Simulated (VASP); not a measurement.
# LiCl in VASP: further runs, part 2 of 2

VASP 6.6.1. Earlier steps stand in the parts before.

### 4 Single point, PBEsol (in-plane strain -0.02)

Contents of INCAR:

```
SYSTEM = LiCl
ALGO = Normal ; EDIFF = 1E-6
ENCUT = 750 ; GGA = PS
GGA_COMPAT = .False. ; ISIF = 2
ISMEAR = 0 ; LASPH = .True.
LCHARG = .False. ; LREAL = .False.
LWAVE = .False. ; NBANDS = 12
NELM = 120 ; PREC = Accurate
SIGMA = 0.01
```

Contents of KPOINTS:

```
k-points
0
Gamma
  8 8 8
  0 0 0
```

Contents of POSCAR:

```
LiCl
1.0
    2.4807772438      2.4807772438      0.0000000000
   -2.4807772438      2.4807772438      0.0000000000
    0.0000000000      2.4807772438      2.5617822151
Li Cl
1 1
Direct
    0.0000000000      0.0000000000      0.0000000000
    0.5000000000      0.5000000000      0.0000000000
```

Potentials or basis: VASP PAW PBE potentials, release 64 (Li_sv, Cl).

The run is started by

```bash
$ cat potpaw_PBE.64/Li_sv/POTCAR potpaw_PBE.64/Cl/POTCAR > POTCAR
$ mpirun -np 1 vasp_std > vasp.out
```

OUTCAR:

```text
SYSTEM = LiCl
   EDIFF = 1E-6
   ENCUT = 750
   GGA = PS
   ISIF = 2
   ISMEAR = 0
   LASPH = .True.
   LREAL = .False.
   NELM = 120
   PREC = Accurate

 ion  position               nearest neighbor table
   1  0.000  0.000  0.000-   2 2.48   2 2.48   2 2.48   2 2.48   2 2.56   2 2.56
   2  0.500  0.500  0.000-   1 2.48   1 2.48   1 2.48   1 2.48   1 2.56   1 2.56

  LATTYP: Found a body centered tetragonal cell.
 ALAT       =     3.5083488234
 C/A-ratio  =     1.4603919645

  Lattice vectors:

[... 549 lines left out ...]
------------------------ aborting loop because EDIFF is reached ----------------------------------------

  FORCE on cell =-STRESS in cart. coord.  units (eV):
  Direction    XX          YY          ZZ          XY          YZ          ZX
  --------------------------------------------------------------------------------------
  -------------------------------------------------------------------------------------
  Total        0.3238445      0.3238445      0.0157361      0.0000000      0.0000000      0.0000000
  in kB       16.4550542     16.4550542      0.7995781      0.0000000      0.0000000      0.0000000
  external PRESSURE =      11.2365622 kB  Pullay stress =       0.0000000 kB

 VOLUME and BASIS-vectors are now :
 -----------------------------------------------------------------------------
  energy-cutoff  :      750.00
  volume of cell :       31.53
      direct lattice vectors                 reciprocal lattice vectors
     2.480777244  2.480777244  0.000000000     0.201549737  0.201549737 -0.195176622
    -2.480777244  2.480777244  0.000000000    -0.201549737  0.201549737 -0.195176622
     0.000000000  2.480777244  2.561782215     0.000000000  0.000000000  0.390353245

 POSITION                                       TOTAL-FORCE (eV/Angst)
 -----------------------------------------------------------------------------------
      0.00000      0.00000      0.00000         0.000000     -0.000000      0.000000
      0.00000      2.48078      0.00000         0.000000      0.000000      0.000000
 -----------------------------------------------------------------------------------
    total drift:                                0.000000     -0.000000     -0.000000

  FREE ENERGIE OF THE ION-ELECTRON SYSTEM (eV)
  ---------------------------------------------------
  free  energy   TOTEN  =        -7.6314134934 eV

  energy  without entropy=       -7.6314134934  energy(sigma->0) =       -7.63141349
```

OSZICAR:

```text
N       E                     dE             d eps       ncg     rms          rms(c)
DAV:   1     0.459762076383E+02    0.45976E+02   -0.50768E+03  1416   0.998E+02
DAV:   2    -0.480216974324E+01   -0.50778E+02   -0.48345E+02  1820   0.161E+02
DAV:   3    -0.762528316413E+01   -0.28231E+01   -0.28151E+01  1892   0.383E+01
DAV:   4    -0.768238774284E+01   -0.57105E-01   -0.57078E-01  1952   0.562E+00
DAV:   5    -0.768307989542E+01   -0.69215E-03   -0.69210E-03  1940   0.571E-01    0.240E+00
DAV:   6    -0.763215812402E+01    0.50922E-01   -0.95978E-02  1840   0.147E+00    0.162E+00
DAV:   7    -0.762986650203E+01    0.22916E-02   -0.32777E-02  2184   0.990E-01    0.761E-01
DAV:   8    -0.763140496000E+01   -0.15385E-02   -0.32881E-03  1752   0.410E-01    0.103E-01
DAV:   9    -0.763138932943E+01    0.15631E-04   -0.12156E-04  1840   0.815E-02    0.294E-02
DAV:  10    -0.763141346940E+01   -0.24140E-04   -0.34324E-05  1692   0.430E-02    0.204E-02
DAV:  11    -0.763141349337E+01   -0.23967E-07   -0.39588E-06  1756   0.132E-02
   1 F= -.76314135E+01 E0= -.76314135E+01  d E =-.767824-112
```

stdout:

```text
POSCAR found type information on POSCAR LiCl
 POSCAR found :  2 types and       2 ions
 scaLAPACK will be used
 -----------------------------------------------------------------------------
|                                                                             |
|                                                                             |
|     You enforced a specific xc type in the INCAR file but a different       |
|     I HOPE YOU KNOW WHAT YOU ARE DOING!                                     |
|                                                                             |
 -----------------------------------------------------------------------------

 LDA part: xc-table for (Slater+PW92), standard interpolation
 POSCAR, INCAR and KPOINTS ok, starting setup
 FFT: planning ... GRIDC
 FFT: planning ... GRID_SOFT
 FFT: planning ... GRID
 WAVECAR not read
 entering main loop
```

Wall time 16 s (1 thread of Intel Xeon Platinum 8375C at 2.90GHz (Ice Lake), shared host); peak memory 0.18 GiB.

What came out:

| Quantity | Value |
| --- | --- |
| Free energy | -7.6314 eV |
| Pressure | 1.1 GPa |
| Band gap on the k mesh | 6.47 eV |

Stress tensor (GPa, compression positive):
```
1.65 0.00 0.00
0.00 1.65 0.00
0.00 0.00 0.08
```

Levels at points of the mesh, in eV from the valence-band top:
| k point | band 3 | band 4 | band 5 | band 6 | band 7 | band 8 |
| --- | --- | --- | --- | --- | --- | --- |
| (0.00, 0.00, 0.00) | -0.09 | -0.09 | 0.00 | 6.47 | 11.62 | 11.91 |
| (0.50, 0.00, 0.00) | -3.22 | -0.40 | -0.30 | 6.57 | 9.23 | 9.50 |
| (0.50, 0.50, 0.00) | -3.34 | -1.47 | -1.23 | 7.83 | 7.88 | 12.97 |
| (0.00, 0.00, 0.50) | -3.35 | -1.24 | -1.24 | 7.92 | 8.03 | 12.50 |

Caveat: the cell differs from its parent crystal (in-plane strain -0.02); the PAW data sets were made with another functional, which shifts forces and pressure a little. A k mesh can miss the band edges.

### 5 Single point, PBEsol (in-plane strain -0.01, then relaxed in part)

Contents of INCAR:

```
PREC = Accurate ; ENCUT = 750
EDIFF = 1E-6 ; ISMEAR = 0
SIGMA = 0.01 ; LREAL = F
LASPH = T ; NELM = 120
ALGO = Normal ; ISIF = 2
LWAVE = F ; LCHARG = T
GGA = PS ; LELF = T
LVHAR = T ; NBANDS = 12
GGA_COMPAT = F
```

Contents of KPOINTS:

```
regular mesh
0
Gamma
  8 8 8
```

Contents of POSCAR:

```
LiCl
1.0
    2.5060912973      2.5060912973      0.0000000000
   -2.5060912973      2.5060912973      0.0000000000
    0.0000000000      2.5060912973      2.5478603458
Li Cl
1 1
Direct
    0.0000000000      0.0000000000      0.0000000000
    0.5000000000      0.5000000000      0.0000000000
```

The run is started by

```bash
$ cat potpaw_PBE.64/Li_sv/POTCAR potpaw_PBE.64/Cl/POTCAR > POTCAR
$ mpirun -np 1 vasp_std > vasp.out
```

It took 17 s on 1 thread of Intel Xeon Platinum 8375C at 2.90GHz (Ice Lake), shared host; peak memory 0.19 GiB.

It converged, with:

```
Free energy            : -7.6363 eV
Pressure               : 0.5 GPa
Band gap on the k mesh : 6.41 eV
```

Stress tensor (GPa, compression positive):
```
 0.74  0.00  0.00
 0.00  0.74  0.00
 0.00  0.00 -0.01
```

Levels at points of the mesh, in eV from the valence-band top:
| k point | band 2 | band 3 | band 4 | band 5 | band 6 | band 7 | band 8 | band 9 |
| --- | --- | --- | --- | --- | --- | --- | --- | --- |
| (0.00, 0.00, 0.00) | -13.62 | -0.05 | -0.05 | 0.00 | 6.41 | 11.72 | 11.87 | 11.87 |
| (0.50, 0.00, 0.00) | -12.96 | -3.13 | -0.34 | -0.29 | 6.58 | 9.31 | 9.45 | 13.34 |
| (0.50, 0.50, 0.00) | -12.66 | -3.24 | -1.34 | -1.22 | 7.83 | 7.95 | 12.78 | 14.15 |
| (0.00, 0.00, 0.50) | -12.70 | -3.25 | -1.22 | -1.22 | 7.87 | 8.03 | 12.54 | 14.45 |

Caveat: the cell differs from its parent crystal (in-plane strain -0.01, then relaxed in part); the PAW data sets were made with another functional, which shifts forces and pressure a little. A k mesh can miss the band edges.

### 6 Single point, PBEsol (in-plane strain -0.01)

Contents of INCAR:

```
  PREC = Accurate
  ENCUT = 750
  EDIFF = 1E-6
  ISMEAR = 0
  SIGMA = 0.01
  LREAL = False
  LASPH = True
  NELM = 120
  ALGO = Normal
  ISIF = 2
  LWAVE = False
  LCHARG = True
  GGA = PS
  LELF = True
  LVHAR = True
  NBANDS = 12
  GGA_COMPAT = False
```

Contents of KPOINTS:

```
Automatic mesh
0
Gamma
  8 8 8
```

Edit POSCAR of step 5 so:

```diff
@@ -4,3 +4,3 @@
    -2.5060912973      2.5060912973      0.0000000000
-    0.0000000000      2.5060912973      2.5478603458
+    0.0000000000      2.5060912973      2.5465937830
 Li Cl
```

Potentials or basis: VASP PAW PBE potentials, release 64 (Li_sv, Cl).

The run is started by

```bash
$ cat potpaw_PBE.64/Li_sv/POTCAR potpaw_PBE.64/Cl/POTCAR > POTCAR
$ mpirun -np 1 vasp_std > vasp.out
```

OUTCAR:

```text
PREC = Accurate
   ENCUT = 750
   EDIFF = 1E-6
   ISMEAR = 0
   LREAL = False
   LASPH = True
   NELM = 120
   ISIF = 2
   GGA = PS

 ion  position               nearest neighbor table
   1  0.000  0.000  0.000-   2 2.51   2 2.51   2 2.51   2 2.51   2 2.55   2 2.55
   2  0.500  0.500  0.000-   1 2.51   1 2.51   1 2.51   1 2.51   1 2.55   1 2.55

  LATTYP: Found a body centered tetragonal cell.
 ALAT       =     3.5441483012
 C/A-ratio  =     1.4370695392

  Lattice vectors:
[... 548 lines left out ...]
 [... further k-points ...]

------------------------ aborting loop because EDIFF is reached ----------------------------------------

  FORCE on cell =-STRESS in cart. coord.  units (eV):
  Direction    XX          YY          ZZ          XY          YZ          ZX
  --------------------------------------------------------------------------------------
  -------------------------------------------------------------------------------------
  Total        0.1491164      0.1491164      0.0031564      0.0000000     -0.0000000      0.0000000
  in kB        7.4688304      7.4688304      0.1580947      0.0000000     -0.0000000      0.0000000
  external PRESSURE =       5.0319185 kB  Pullay stress =       0.0000000 kB

 VOLUME and BASIS-vectors are now :
 -----------------------------------------------------------------------------
  energy-cutoff  :      750.00
  volume of cell :       31.99
      direct lattice vectors                 reciprocal lattice vectors
     2.506091297  2.506091297  0.000000000     0.199513881  0.199513881 -0.196340698
    -2.506091297  2.506091297  0.000000000    -0.199513881  0.199513881 -0.196340698
     0.000000000  2.506091297  2.546593783     0.000000000  0.000000000  0.392681395

 POSITION                                       TOTAL-FORCE (eV/Angst)
 -----------------------------------------------------------------------------------
      0.00000      0.00000      0.00000        -0.000000      0.000000      0.000000
      0.00000      2.50609      0.00000         0.000000     -0.000000      0.000000
 -----------------------------------------------------------------------------------
    total drift:                                0.000000     -0.000000     -0.000000

  FREE ENERGIE OF THE ION-ELECTRON SYSTEM (eV)
  ---------------------------------------------------
  free  energy   TOTEN  =        -7.6363131601 eV

  energy  without entropy=       -7.6363131601  energy(sigma->0) =       -7.63631316
```

stdout:

```text
POSCAR found type information on POSCAR LiCl
 POSCAR found :  2 types and       2 ions
 scaLAPACK will be used
 -----------------------------------------------------------------------------
|                                                                             |
|                                                                             |
|     You enforced a specific xc type in the INCAR file but a different       |
|     I HOPE YOU KNOW WHAT YOU ARE DOING!                                     |
|                                                                             |
 -----------------------------------------------------------------------------

 LDA part: xc-table for (Slater+PW92), standard interpolation
 POSCAR, INCAR and KPOINTS ok, starting setup
 FFT: planning ... GRIDC
 FFT: planning ... GRID_SOFT
 FFT: planning ... GRID
 WAVECAR not read
 entering main loop
```

It took 17 s on 1 thread of Intel Xeon Platinum 8375C at 2.90GHz (Ice Lake), shared host; peak memory 0.19 GiB.

What came out:

- Free energy: -7.6363 eV
- Pressure: 0.5 GPa
- Band gap on the k mesh: 6.41 eV

Levels at points of the mesh, in eV from the valence-band top:
| k point | band 1 | band 2 | band 3 | band 4 | band 5 | band 6 | band 7 | band 8 | band 9 | band 10 |
| --- | --- | --- | --- | --- | --- | --- | --- | --- | --- | --- |
| (0.00, 0.00, 0.00) | -42.75 | -13.62 | -0.04 | -0.04 | 0.00 | 6.41 | 11.73 | 11.87 | 11.87 | 14.47 |
| (0.50, 0.00, 0.00) | -42.74 | -12.96 | -3.13 | -0.34 | -0.29 | 6.58 | 9.32 | 9.45 | 13.34 | 17.02 |
| (0.50, 0.50, 0.00) | -42.74 | -12.66 | -3.24 | -1.33 | -1.22 | 7.83 | 7.95 | 12.78 | 14.16 | 14.51 |
| (0.00, 0.00, 0.50) | -42.74 | -12.70 | -3.25 | -1.22 | -1.22 | 7.87 | 8.03 | 12.55 | 14.45 | 14.45 |

Caveat: the cell differs from its parent crystal (in-plane strain -0.01); the PAW data sets were made with another functional, which shifts forces and pressure a little.

### 7 Overview

| cell | gap on the mesh (eV) | pressure (GPa) |
| --- | --- | --- |
| a = 3.580 Å, angles 60.0, 60.0, 90.0°, 2 atoms | 6.36 | 0.0 |
| a = 3.508, b = 3.508, c = 3.571 Å, angles 60.6, 60.6, 90.0°, 2 atoms | 6.46 | 1.0 |
| a = 3.508, b = 3.508, c = 3.566 Å, angles 60.5, 60.5, 90.0°, 2 atoms | 6.47 | 1.1 |
| a = 3.544, b = 3.544, c = 3.574 Å, angles 60.3, 60.3, 90.0°, 2 atoms | 6.41 | 0.5 |
| a = 3.544, b = 3.544, c = 3.573 Å, angles 60.3, 60.3, 90.0°, 2 atoms | 6.41 | 0.5 |

Alike in all rows: task single point; level PBEsol; potentials or basis VASP PAW PBE potentials, release 64 (Li_sv, Cl); no spin polarisation; k mesh 8 × 8 × 8; cutoff (eV) 750; smearing gaussian 0.01 eV.

Caveats: the PAW data sets were made with another functional, which shifts forces and pressure a little.

Absolute energies hang on the potentials; compare differences alone.
